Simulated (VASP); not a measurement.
Ru, 6 atoms in the cell. The cell holds a slab with vacuum, 6 atoms: a = 2.675 Å, b = 4.224 Å, c = 21.405 Å, α = 90.00°, β = 90.00°, γ = 90.00°. 

| Quantity | Value |
| --- | --- |
| Program | VASP 6.6.1 |
| Task | single point |
| Functional | LDA |
| Potentials or basis | VASP PAW LDA potentials, release 64 (Ru_pv) |
| Cutoff | 520 eV |
| k mesh | 14 × 9 × 1 |
| Occupations | fermi-dirac, width 0.08 eV |
| Spin | no spin polarisation |
| Dipole correction | yes |
| Further INCAR settings | ALGO = Normal; EDIFF = 1e-06; NBANDS = 51 |

Potentials or basis: VASP PAW LDA potentials, release 64 (Ru_pv).

Command:

```sh
$ cat potpaw_LDA.64/Ru_pv/POTCAR > POTCAR
$ mpirun -np 1 vasp_std > vasp.out
```

Hardware: 1 thread of AMD EPYC 7R13 Processor (Zen 3), on a shared host.

Q: How long does it take, and how much memory?

A: Wall time 11 min on 1 thread of AMD EPYC 7R13 Processor (Zen 3) (shared host), peak memory 0.43 GiB. Counts: scf iterations 25, k points 40.
